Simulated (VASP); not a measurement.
# PtS2 in VASP: single point with r2SCAN

Aim: the single point of PtS2 with r2SCAN.

Everything below comes from runs of VASP 6.6.1. Logs are shortened: lines on timing, memory, paths and dates and some standing lists are left out, and cuts for length are marked.

**1. The cell of the first run**

The cell holds a sheet with vacuum, 3 atoms: a = 3.538 Å, b = 3.538 Å, c = 28.720 Å, α = 90.00°, β = 90.00°, γ = 120.00°.

**2. Single point, r2SCAN**

The input, POSCAR:

```
PtS2
1.0
    3.5382732634      0.0000000000      0.0000000000
   -1.7691366317      3.0642345317      0.0000000000
    0.0000000000      0.0000000000     28.7200000024
S Pt
2 1
Direct
    0.3333333333      0.6666666667      0.2433987326
    0.6666666667      0.3333333333      0.3297210445
    0.0000000000      0.0000000000      0.2865598886
```

The input, INCAR.step1:

```
SYSTEM = PtS2
ALGO = Normal ; DIPOL = 0.5 0.5 0.287
EDIFF = 1E-5 ; ENCUT = 440
GGA = PE ; GGA_COMPAT = .FALSE.
IDIPOL = 3 ; ISMEAR = 0
LASPH = .TRUE. ; LCHARG = .FALSE.
LDIPOL = .TRUE. ; LREAL = .FALSE.
LWAVE = .TRUE. ; NBANDS = 18
NELM = 120 ; NELMDL = -8
PREC = Accurate ; SIGMA = 0.03
```

The input, INCAR.step2:

```
SYSTEM = PtS2
ALGO = Normal ; DIPOL = 0.5 0.5 0.287
EDIFF = 1E-6 ; ENCUT = 440
GGA_COMPAT = .FALSE. ; IDIPOL = 3
ISIF = 2 ; ISMEAR = 0
ISTART = 1 ; LASPH = .TRUE.
LCHARG = .FALSE. ; LDIPOL = .TRUE.
LMIXTAU = .TRUE. ; LREAL = .FALSE.
LWAVE = .FALSE. ; METAGGA = R2SCAN
NBANDS = 18 ; NELM = 120
PREC = Accurate ; SIGMA = 0.03
```

The input, KPOINTS:

```
k-points
0
G
  12 12 1
  0 0 0
```

Potentials or basis: VASP PAW PBE potentials, release 64 (S, Pt).

Command:

```sh
$ cat potpaw_PBE.64/S/POTCAR potpaw_PBE.64/Pt/POTCAR > POTCAR
$ cp INCAR.step1 INCAR
$ mpirun -np 1 vasp_std > vasp.out
$ cp INCAR.step2 INCAR
$ mpirun -np 1 vasp_std > vasp.out
```

OUTCAR:

```text
SYSTEM = PtS2
   EDIFF = 1E-6
   ENCUT = 440
   ISIF = 2
   ISMEAR = 0
   ISTART = 1
   LASPH = .TRUE.
   LREAL = .FALSE.
   METAGGA = R2SCAN
   NELM = 120
   PREC = Accurate

 ion  position               nearest neighbor table
   1  0.333  0.667  0.243-   3 2.39   3 2.39   3 2.39
   2  0.667  0.333  0.330-   3 2.39   3 2.39   3 2.39
   3  0.000  0.000  0.287-   2 2.39   2 2.39   2 2.39   1 2.39   1 2.39   1 2.39

  LATTYP: Found a hexagonal cell.
 ALAT       =     3.5382732634
 C/A-ratio  =     8.1169536281

  Lattice vectors:

 A1 = (   3.5382732634,   0.0000000000,   0.0000000000)
 A2 = (  -1.7691366317,   3.0642345317,   0.0000000000)
 A3 = (   0.0000000000,   0.0000000000,  28.7200000024)

Analysis of symmetry for initial positions (statically):
=====================================================================
 Subroutine PRICEL returns:
 Original cell was already a primitive cell.

 Routine SETGRP: Setting up the symmetry group for a
 hexagonal supercell.

 Subroutine GETGRP returns: Found 12 space group operations
 (whereof  6 operations were pure point group operations)
 out of a pool of 24 trial point group operations.

The static configuration has the point symmetry C_3v.
 The point group associated with its full space group is D_3d.

Analysis of symmetry for dynamics (positions and initial velocities):
=====================================================================
 Subroutine PRICEL returns:
 Original cell was already a primitive cell.

 Routine SETGRP: Setting up the symmetry group for a
 hexagonal supercell.

 Subroutine GETGRP returns: Found 12 space group operations
 (whereof  6 operations were pure point group operations)
 out of a pool of 24 trial point group operations.

The dynamic configuration has the point symmetry C_3v.
 The point group associated with its full space group is D_3d.

 Subroutine INISYM returns: Found 12 space group operations
 (whereof  6 operations are pure point group operations),
 and found     1 'primitive' translations

----------------------------------------------------------------------------------------

                                     Primitive cell

  volume of cell :     311.3851

  direct lattice vectors                    reciprocal lattice vectors
     3.538273263  0.000000000  0.000000000     0.282623734  0.163172889  0.000000000
    -1.769136632  3.064234532  0.000000000     0.000000000  0.326345777  0.000000000
     0.000000000  0.000000000 28.720000002     0.000000000  0.000000000  0.034818942

  length of vectors
     3.538273263  3.538273263 28.720000002     0.326345777  0.326345777  0.034818942

  position of ions in fractional coordinates (direct lattice)
     0.333333333  0.666666667  0.243398733
     0.666666667  0.333333333  0.329721044
     0.000000000  0.000000000  0.286559889

  ion indices of the primitive-cell ions
   primitive index   ion index
                 1           1
                 2           2
                 3           3

----------------------------------------------------------------------------------------

 KPOINTS: k-points

Automatic generation of k-mesh.
 Grid dimensions read from file:
 generate k-points for:   12   12    1

 Generating k-lattice:

  Cartesian coordinates                     Fractional coordinates (reciprocal lattice)
     0.023551978  0.013597741  0.000000000     0.083333333  0.000000000  0.000000000
     0.000000000  0.027195481  0.000000000     0.000000000  0.083333333  0.000000000
     0.000000000  0.000000000  0.034818942     0.000000000  0.000000000  1.000000000

  Length of vectors
     0.027195481  0.027195481  0.034818942

  Shift w.r.t. Gamma in fractional coordinates (k-lattice)
     0.000000000  0.000000000  0.000000000

 Subroutine IBZKPT returns following result:
 ===========================================

 Found     19 irreducible k-points:

 Following reciprocal coordinates:
            Coordinates               Weight
  0.000000  0.000000  0.000000      1.000000
  0.083333  0.000000  0.000000      6.000000
  0.166667  0.000000  0.000000      6.000000
  0.250000  0.000000  0.000000      6.000000
  0.333333  0.000000  0.000000      6.000000
  0.416667  0.000000  0.000000      6.000000
[... 11 lines left out ...]
  0.333333  0.250000  0.000000     12.000000
  0.333333  0.333333  0.000000      2.000000
   k-points           NKPTS =     19   k-points in BZ     NKDIM =     19   number of bands    NBANDS=     18
   number of dos      NEDOS =    301   number of ions     NIONS =      3
   total plane-waves  NPLWV = 112896
   dimension x,y,z NGX =    24 NGY =   24 NGZ =  196
   dimension x,y,z NGXF=    48 NGYF=   48 NGZF=  392
   ions per type =               2   1
   NGX,Y,Z   is equivalent  to a cutoff of  11.28, 11.28, 11.35 a.u.
   NGXF,Y,Z  is equivalent  to a cutoff of  22.55, 22.55, 22.69 a.u.
 SYSTEM =  PtS2
   PREC   = accura    normal or accurate (medium, high low for compatibility)
   ISTART =      1    job   : 0-new  1-cont  2-samecut
   ICHARG =      0    charge: 1-file 2-atom 10-const
   ISPIN  =      1    spin polarized calculation?
   LNONCOLLINEAR =      F non collinear calculations
   LSORBIT =      F    spin-orbit coupling
   LASPH  =      T    aspherical Exc in radial PAW
   ENCUT  =  440.0 eV  32.34 Ry    5.69 a.u.   6.05  6.05 49.12*2*pi/ulx,y,z
   NELM   =    120;   NELMIN=  2; NELMDL=  0     # of ELM steps
   EDIFF  = 0.1E-05   stopping-criterion for ELM
   LREAL  =      F    real-space projection
[... 7 lines left out ...]
   TEBEG  =    0.0;   TEEND  =   0.0 temperature during run
   PSTRESS=    0.0 pullay stress
   NELECT =      22.0000    total number of electrons
   NUPDOWN=      -1.0000    fix difference up-down
   EMIN   =  10.00;   EMAX   =-10.00  energy-range for DOS
   EFERMI =   0.00;   METHOD = LEGACY
   ISMEAR =     0;   SIGMA  =   0.03  broadening in eV -4-tet -1-fermi 0-gaus
   EFERMI_NEDOS =   21; number of points for ismear=-14 and -15
   IALGO  =     38    algorithm
   IMIX   =      4    mixing-type and parameters
     AMIX     =   0.40;   BMIX     =  1.00
     AMIX_MAG =   1.60;   BMIX_MAG =  1.00
  volume/ion in A,a.u.               =     103.80       700.44
  Fermi-wavevector in a.u.,A,eV,Ry     =   0.676784  1.278935  6.231958  0.458036
  Thomas-Fermi vector in A             =   1.754199
   LORBIT       =      0    0 simple, 1 ext, 2 COOP (PROOUT), +10 PAW based schemes
   METAGGA = R2SCAN    functional components
   LHFCALC =     F    Hartree Fock is set to
   AEXX    =    0.0000 exact exchange contribution
   IVDW    =     0    specifies the selected vdW correction
   LEPSILON=     F    determine dielectric tensor
   LRPA    =     F    only Hartree local field effects (RPA)
 non-spin polarized calculation
 Gauss-broadening in eV      SIGMA  =   0.03
  energy-cutoff  :      440.00
  volume of cell :      311.39
 maximum number of plane-waves:      6588
   NGX = 13   NGY = 13   NGZ = 99

 dipolmoment           0.000000      0.000000      0.000000 electrons x Angstroem

 number of electron      21.9999995 magnetization

 dipolmoment           0.000000      0.000000     -0.000001 electrons x Angstroem

 Free energy of the ion-electron system (eV)
  ---------------------------------------------------
  ext. energy  EPLUGINS =         0.00000000
  ---------------------------------------------------
  free energy    TOTEN  =       -68.82573704 eV

  energy without entropy =      -68.82573704  energy(sigma->0) =      -68.82573704

 E-fermi :  -4.3540     XC(G=0):  -2.2753

 val. band max:       -4.4854264822   @ k =   0.1667   0.1667   0.0000
 cond. band min:      -2.4341877262   @ k =   0.2500   0.0000   0.0000
 fundamental gap:      2.0512387560
 Fermi energy:        -4.3539761006

 k-point     1 :       0.0000    0.0000    0.0000
  band No.  band energies     occupation
      1     -19.1218      2.00000
      2     -16.8233      2.00000
      3     -10.2305      2.00000
      4     -10.2305      2.00000
      5      -9.9518      2.00000
      6      -7.5034      2.00000
[... 10 lines left out ...]
     17       2.3364      0.00000
     18       2.8213      0.00000

 k-point     2 :       0.0833    0.0000    0.0000
  band No.  band energies     occupation
      1     -19.0304      2.00000
      2     -16.8438      2.00000
      3     -10.2244      2.00000
      4     -10.1726      2.00000
      5      -9.8672      2.00000
      6      -7.6350      2.00000
[... 10 lines left out ...]
     17       2.6174      0.00000
     18       2.9809      0.00000

 k-point     3 :       0.1667    0.0000    0.0000
  band No.  band energies     occupation
      1     -18.7675      2.00000
      2     -16.9001      2.00000
      3     -10.1868      2.00000
      4     -10.0182      2.00000
      5      -9.6257      2.00000
      6      -8.0753      2.00000
[... 10 lines left out ...]
     17       3.0549      0.00000
     18       3.1513      0.00000

 k-point     4 :       0.2500    0.0000    0.0000
  band No.  band energies     occupation
      1     -18.3713      2.00000
      2     -16.9759      2.00000
      3     -10.1157      2.00000
      4      -9.8297      2.00000
      5      -9.3251      2.00000
      6      -8.6983      2.00000
[... 270 lines left out ...]
      4      -9.7837      2.00000
      5      -9.1912      2.00000
      6      -8.3489      2.00000
[... 10 lines left out ...]
     17       5.2864      0.00000
     18       5.4224      0.00000

 k-point    18 :       0.3333    0.2500    0.0000
  band No.  band energies     occupation
      1     -17.2061      2.00000
      2     -17.1106      2.00000
      3     -10.3828      2.00000
      4      -9.8113      2.00000
      5      -9.3156      2.00000
      6      -8.1464      2.00000
[... 10 lines left out ...]
     17       5.6702      0.00000
     18       6.1116      0.00000

 k-point    19 :       0.3333    0.3333    0.0000
  band No.  band energies     occupation
      1     -17.1225      2.00000
      2     -17.1225      2.00000
      3     -10.0299      2.00000
      4      -9.8284      2.00000
      5      -9.8284      2.00000
      6      -8.0525      2.00000
[... 10 lines left out ...]
     17       5.7495      0.00000
     18       5.8003      0.00000

------------------------ aborting loop because EDIFF is reached ----------------------------------------

 vacuum level on the upper side and lower side of the slab       (xc-potential included)         0.013         0.011

  FORCE on cell =-STRESS in cart. coord.  units (eV):
  Direction    XX          YY          ZZ          XY          YZ          ZX
  --------------------------------------------------------------------------------------
  -------------------------------------------------------------------------------------
  Total       -0.0250747     -0.0250747     -0.0391489      0.0000000      0.0000000     -0.0000000
  in kB       -0.1290177     -0.1290177     -0.2014338      0.0000000      0.0000000     -0.0000000
  external PRESSURE =      -0.1531564 kB  Pullay stress =       0.0000000 kB

 VOLUME and BASIS-vectors are now :
 -----------------------------------------------------------------------------
  energy-cutoff  :      440.00
  volume of cell :      311.39
      direct lattice vectors                 reciprocal lattice vectors
     3.538273263  0.000000000  0.000000000     0.282623734  0.163172889  0.000000000
    -1.769136632  3.064234532  0.000000000     0.000000000  0.326345777  0.000000000
     0.000000000  0.000000000 28.720000002     0.000000000  0.000000000  0.034818942

 POSITION                                       TOTAL-FORCE (eV/Angst)
 -----------------------------------------------------------------------------------
     -0.00000      2.04282      6.99041        -0.000000      0.000000      0.007279
      1.76914      1.02141      9.46959         0.000000      0.000000     -0.007279
      0.00000      0.00000      8.23000         0.000000     -0.000000     -0.000000
 -----------------------------------------------------------------------------------
    total drift:                                0.000001     -0.000001      0.000016

  FREE ENERGIE OF THE ION-ELECTRON SYSTEM (eV)
  ---------------------------------------------------
  free  energy   TOTEN  =       -68.8257370351 eV

  energy  without entropy=      -68.8257370351  energy(sigma->0) =      -68.82573704

 vacuum level on the upper side and lower side of the slab         2.169         2.166
```

It took 6.8 min on 1 thread of Intel Xeon (Emerald Rapids), shared host; peak memory 0.42 GiB.

What came out:

* Free energy: -68.8257 eV
* Largest force: 0.007 eV/Å
* Band gap on the k mesh: 2.05 eV (least direct gap 2.21 eV)

Forces in eV/Å, atoms in the order of the input:
```
S    0.000  0.000  0.007
S    0.000  0.000 -0.007
Pt   0.000  0.000  0.000
```

Levels at points of the mesh, in eV from the valence-band top:
| k point | band 8 | band 9 | band 10 | band 11 | band 12 | band 13 | band 14 | band 15 |
| --- | --- | --- | --- | --- | --- | --- | --- | --- |
| (0.00, 0.00, 0.00) | -0.84 | -0.68 | -0.22 | -0.22 | 3.49 | 3.49 | 6.23 | 6.45 |
| (0.50, 0.00, 0.00) | -2.22 | -2.01 | -1.75 | -1.45 | 3.14 | 3.26 | 6.00 | 7.38 |

Caveat: the PAW data sets were made with another functional, which shifts forces and pressure a little; spin-orbit coupling is left out, which moves the levels of the heavy elements.
